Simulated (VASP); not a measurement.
# V2O5 (P6/mmm) in VASP: a series of runs, part 3 of 3

VASP 6.6.1. Earlier steps stand in the parts before.

## Step 5: Single point, PBE

INCAR reads:

```
SYSTEM = V2O5
PREC = Accurate ; ENCUT = 520
EDIFF = 1E-6 ; ISMEAR = 0
SIGMA = 0.01 ; LREAL = .FALSE.
LASPH = .TRUE. ; NELM = 80
ALGO = Normal ; ISIF = 2
LWAVE = .FALSE. ; LCHARG = .FALSE.
GGA = PE ; NBANDS = 37
```

KPOINTS reads:

```
regular mesh
0
G
  6 6 10
  0 0 0
```

POSCAR reads:

```
V2O5
1.0
    6.1653430023      0.0000000000      0.0000000000
   -3.0826715012      5.3393436630      0.0000000000
    0.0000000000      0.0000000000      3.6551525381
V O
2 5
Direct
    0.3333333333      0.6666666667      0.5000000000
    0.6666666667      0.3333333333      0.5000000000
    0.3333333333      0.6666666667      0.0000000000
    0.0000000000      0.5000000000      0.5000000000
    0.5000000000      0.5000000000      0.5000000000
    0.5000000000      0.0000000000      0.5000000000
    0.6666666667      0.3333333333      0.0000000000
```

Started as:

```bash
$ cat potpaw_PBE.64/V_sv/POTCAR potpaw_PBE.64/O/POTCAR > POTCAR
$ mpirun -np 1 vasp_std > vasp.out
```

Wall time 6.4 min (1 thread of Oxide Virtual Turin-like, shared host); peak memory 0.28 GiB.

Results (log left out):

```yaml
Free_energy: -57.7962 eV
Pressure: 0.7 GPa
Band_gap_on_the_k_mesh: 0.14 eV (least direct gap 0.67 eV)
```

Levels at points of the mesh, in eV from the valence-band top:
| k point | band 25 | band 26 | band 27 | band 28 | band 29 | band 30 | band 31 | band 32 |
| --- | --- | --- | --- | --- | --- | --- | --- | --- |
| (0.00, 0.00, 0.00) | -1.80 | -0.84 | -0.84 | -0.53 | 0.14 | 0.14 | 0.94 | 0.94 |
| (0.50, 0.00, 0.00) | -1.49 | -1.37 | -1.29 | -1.01 | 0.17 | 1.19 | 1.77 | 1.84 |
| (0.00, 0.00, 0.50) | -2.29 | -1.84 | 0.00 | 0.00 | 0.81 | 0.81 | 2.63 | 2.63 |
| (0.50, 0.00, 0.50) | -2.26 | -1.07 | -0.49 | -0.03 | 2.00 | 2.36 | 2.64 | 2.69 |

Caveat: semilocal functionals underestimate gaps, and a narrow one can read as zero.

## Step 6: Single point, PBE, collinear spin, ferromagnetic start

This run uses another cell than the first one, of 25.46 Å³/atom.

INCAR reads:

```
  PREC = Accurate
  ENCUT = 520
  EDIFF = 1E-6
  ISMEAR = 0
  SIGMA = 0.1
  LREAL = False
  LASPH = True
  NELM = 150
  ALGO = Fast
  ISIF = 2
  LWAVE = False
  LCHARG = False
  ISPIN = 2
  MAGMOM = 2 2 0 0 0 0 0
  LORBIT = 11
  LMAXMIX = 4
  GGA = PE
  NBANDS = 41
```

KPOINTS reads:

```
regular mesh
0
Gamma
  3 3 4
```

POSCAR reads:

```
V2O5
1.0
    6.9926752600      0.0000000000      0.0000000000
   -3.4963376300      6.0558344100      0.0000000000
    0.0000000000      0.0000000000      4.2080885900
V O
2 5
Direct
    0.3333333300      0.6666666700      0.5000000000
    0.6666666700      0.3333333300      0.5000000000
    0.3333333300      0.6666666700      0.0000000000
    0.0000000000      0.5000000000      0.5000000000
    0.5000000000      0.5000000000      0.5000000000
    0.5000000000      0.0000000000      0.5000000000
    0.6666666700      0.3333333300      0.0000000000
```

Potentials or basis: VASP PAW PBE potentials, release 64 (V_sv, O).

Started as:

```bash
$ cat potpaw_PBE.64/V_sv/POTCAR potpaw_PBE.64/O/POTCAR > POTCAR
$ mpirun -np 1 vasp_std > vasp.out
```

OUTCAR:

```text
PREC = Accurate
   ENCUT = 520
   EDIFF = 1E-6
   ISMEAR = 0
   LREAL = False
   LASPH = True
   NELM = 150
   ISIF = 2
   ISPIN = 2
   LORBIT = 11
   GGA = PE

 ion  position               nearest neighbor table
   1  0.333  0.667  0.500-   6 2.02   4 2.02   5 2.02   3 2.10   3 2.10
   2  0.667  0.333  0.500-   6 2.02   4 2.02   5 2.02   7 2.10   7 2.10
   3  0.333  0.667  0.000-   1 2.10   1 2.10
   4  0.000  0.500  0.500-   1 2.02   2 2.02
   5  0.500  0.500  0.500-   1 2.02   2 2.02
   6  0.500  0.000  0.500-   1 2.02   2 2.02
   7  0.667  0.333  0.000-   2 2.10   2 2.10

  LATTYP: Found a hexagonal cell.
 ALAT       =     6.9926752600
 C/A-ratio  =     0.6017852157

  Lattice vectors:

 A1 = (   6.9926752600,   0.0000000000,   0.0000000000)
 A2 = (  -3.4963376300,   6.0558344100,   0.0000000000)
 A3 = (   0.0000000000,   0.0000000000,   4.2080885900)

Analysis of symmetry for initial positions (statically):
=====================================================================
 Subroutine PRICEL returns:
 Original cell was already a primitive cell.

 Routine SETGRP: Setting up the symmetry group for a
 hexagonal supercell.

 Subroutine GETGRP returns: Found 24 space group operations
 (whereof 24 operations were pure point group operations)
 out of a pool of 24 trial point group operations.

The static configuration has the point symmetry D_6h.

Analysis of symmetry for dynamics (positions and initial velocities):
=====================================================================
 Subroutine PRICEL returns:
 Original cell was already a primitive cell.

 Routine SETGRP: Setting up the symmetry group for a
 hexagonal supercell.

 Subroutine GETGRP returns: Found 24 space group operations
 (whereof 24 operations were pure point group operations)
 out of a pool of 24 trial point group operations.

The dynamic configuration has the point symmetry D_6h.
[... 170 lines left out ...]
      1     -68.3178      1.00000
      2     -68.3174      1.00000
      3     -42.1115      1.00000
      4     -42.1115      1.00000
      5     -42.1017      1.00000
      6     -42.1017      1.00000
[... 376 lines left out ...]
     39       5.8351      0.00000
     40       5.9820      0.00000
 Fermi energy:        -2.5612415771

 spin component 2

 k-point     1 :       0.0000    0.0000    0.0000
  band No.  band energies     occupation
      1     -68.3176      1.00000
      2     -68.3172      1.00000
      3     -42.1113      1.00000
      4     -42.1113      1.00000
      5     -42.1016      1.00000
      6     -42.1016      1.00000
[... 376 lines left out ...]
     39       5.8086      0.00000
     40       5.9817      0.00000
 [bands above 40 left out]

------------------------ aborting loop because EDIFF is reached ----------------------------------------

  FORCE on cell =-STRESS in cart. coord.  units (eV):
  Direction    XX          YY          ZZ          XY          YZ          ZX
  --------------------------------------------------------------------------------------
  -------------------------------------------------------------------------------------
  Total      -22.3547329    -22.3547329    -28.6065297      0.0000000     -0.0000000      0.0000000
  in kB     -200.9915698   -200.9915694   -257.2015216      0.0000000     -0.0000000      0.0000000
  external PRESSURE =    -219.7282203 kB  Pullay stress =       0.0000000 kB

 VOLUME and BASIS-vectors are now :
 -----------------------------------------------------------------------------
  energy-cutoff  :      520.00
  volume of cell :      178.20
      direct lattice vectors                 reciprocal lattice vectors
     6.992675260  0.000000000  0.000000000     0.143006784  0.082565005  0.000000000
    -3.496337630  6.055834410  0.000000000     0.000000000  0.165130011  0.000000000
     0.000000000  0.000000000  4.208088590     0.000000000  0.000000000  0.237637583

 POSITION                                       TOTAL-FORCE (eV/Angst)
 -----------------------------------------------------------------------------------
     -0.00000      4.03722      2.10404         0.000000     -0.000000      0.000000
      3.49634      2.01861      2.10404        -0.000000     -0.000000      0.000000
     -0.00000      4.03722      0.00000        -0.000000      0.000000      0.000000
     -1.74817      3.02792      2.10404         0.000000     -0.000000      0.000000
      1.74817      3.02792      2.10404         0.000000     -0.000000      0.000000
      3.49634      0.00000      2.10404         0.000000     -0.000000      0.000000
      3.49634      2.01861      0.00000         0.000000     -0.000000     -0.000000
 -----------------------------------------------------------------------------------
    total drift:                                0.000000      0.000000      0.000000

  FREE ENERGIE OF THE ION-ELECTRON SYSTEM (eV)
  ---------------------------------------------------
  free  energy   TOTEN  =       -52.1182241761 eV

  energy  without entropy=      -52.0882874190  energy(sigma->0) =      -52.10325580

 total charge

# of ion       s       p       d       tot
------------------------------------------
    1        2.202   6.167   2.622  10.991
    2        2.202   6.167   2.622  10.991
    3        1.578   3.229   0.000   4.807
    4        1.572   3.275   0.000   4.847
    5        1.572   3.275   0.000   4.847
    6        1.572   3.275   0.000   4.847
    7        1.578   3.229   0.000   4.807
--------------------------------------------------
tot         12.275  28.618   5.245  46.138

 magnetization (x)

# of ion       s       p       d       tot
------------------------------------------
    1       -0.000  -0.000   0.000   0.000
    2       -0.000  -0.000   0.000   0.000
    3        0.000   0.000   0.000   0.000
    4        0.000   0.000   0.000   0.000
    5        0.000   0.000   0.000   0.000
    6        0.000   0.000   0.000   0.000
    7        0.000   0.000   0.000   0.000
--------------------------------------------------
tot          0.000   0.002   0.000   0.002
```

OSZICAR:

```text
N       E                     dE             d eps       ncg     rms          rms(c)
DAV:   1     0.573149449871E+03    0.57315E+03   -0.30768E+04  1740   0.124E+03
DAV:   2    -0.194807614103E+02   -0.59263E+03   -0.56155E+03  1779   0.359E+02
[... 17 lines left out ...]
RMM:  20    -0.521181837771E+02    0.26965E-02   -0.64018E-04  1726   0.172E-01    0.123E-01
RMM:  21    -0.521182090486E+02   -0.25271E-04   -0.81718E-05  1641   0.491E-02    0.159E-02
RMM:  22    -0.521182354626E+02   -0.26414E-04   -0.27586E-05  1663   0.299E-02    0.454E-02
RMM:  23    -0.521182269623E+02    0.85004E-05   -0.60939E-06  1292   0.159E-02    0.261E-02
RMM:  24    -0.521182239097E+02    0.30526E-05   -0.11893E-06  1021   0.619E-03    0.410E-03
RMM:  25    -0.521182241761E+02   -0.26636E-06   -0.35278E-07   900   0.336E-03
   1 F= -.52118224E+02 E0= -.52103256E+02  d E =-.299368E-01  mag=     0.0020
```

stdout:

```text
POSCAR found type information on POSCAR V O
 POSCAR found :  2 types and       7 ions
 scaLAPACK will be used
 LDA part: xc-table for (Slater+PW92), standard interpolation
 POSCAR, INCAR and KPOINTS ok, starting setup
 FFT: planning ... GRIDC
 FFT: planning ... GRID_SOFT
 FFT: planning ... GRID
 WAVECAR not read
 entering main loop
```

It took 4.1 min on 1 thread of Oxide Virtual Turin-like, shared host; peak memory 0.36 GiB.

Results:

```
Free energy                                           : -52.1182 eV
Pressure                                              : -22.0 GPa
Band gap on the k mesh                                : 0.03 eV (least direct gap 0.26 eV)
Net moment                                            : 0.00 μB per cell
Valence electrons inside the program's atomic spheres : V 10.99; O 4.81, 4.85 (each value once)
```

Levels at points of the mesh, in eV from the valence-band top:
Spin up:
```csv
k point,band 25,band 26,band 27,band 28,band 29,band 30,band 31,band 32
"(0.00, 0.00, 0.00)",-0.91,-0.49,-0.43,-0.43,0.03,0.03,0.30,0.30
"(0.00, 0.00, 0.50)",-1.46,-1.14,0.00,0.00,0.26,0.26,1.39,1.39
```
Spin down:
```
           k point  band 26  band 27  band 28  band 29  band 30  band 31
(0.00, 0.00, 0.00)    -0.49    -0.43    -0.43     0.03     0.03     0.30
(0.00, 0.00, 0.50)    -1.14     0.00     0.00     0.26     0.26     1.39
```

Caveat: the stress differs along the axes, from -26 to -20 GPa; the moments typed at the start vanished in this run; semilocal functionals underestimate gaps, and a narrow one can read as zero.

## Step 7: Summary

| task | spin | cell | k mesh | cutoff (eV) | smearing | gap on the mesh (eV) | pressure (GPa) | moment (μB) |
| --- | --- | --- | --- | --- | --- | --- | --- | --- |
| single point | off | a = 6.166, b = 6.166, c = 3.657 Å, angles 90.0, 90.0, 120.0°, 7 atoms | 3 × 3 × 6 | 520 | gaussian 0.1 eV | 0.16 | 0.6 | - |
| single point | collinear, ferromagnetic start | a = 6.166, b = 6.166, c = 3.657 Å, angles 90.0, 90.0, 120.0°, 7 atoms | 3 × 3 × 4 | 520 | gaussian 0.1 eV | 0.15 | 0.6 | 0.00 |
| relaxation of cell and atoms | off | relaxed from a = 6.166, b = 6.166, c = 3.657 Å, angles 90.0, 90.0, 120.0°, 7 atoms | 3 × 3 × 6 | 600 | gaussian 0.1 eV | 0.16 | 0.0 | - |
| single point | off | a = 6.165, b = 6.165, c = 3.655 Å, angles 90.0, 90.0, 120.0°, 7 atoms | 6 × 6 × 10 | 520 | gaussian 0.01 eV | 0.14 | 0.7 | - |
| single point | collinear, ferromagnetic start | a = 6.993, b = 6.993, c = 4.208 Å, angles 90.0, 90.0, 120.0°, 7 atoms | 3 × 3 × 4 | 520 | gaussian 0.1 eV | 0.03 | -22.0 | 0.00 |

Alike in all rows: level PBE; potentials or basis VASP PAW PBE potentials, release 64 (V_sv, O).

Caveats: some runs use coarse meshes; semilocal functionals underestimate gaps, and a narrow one can read as zero; the moments typed at the start vanished in this run (at least some runs); the stress differs along the axes, from -26 to -20 GPa (at least some runs).

Total energies depend on the potentials used, so only differences within one code and one set of settings carry meaning.
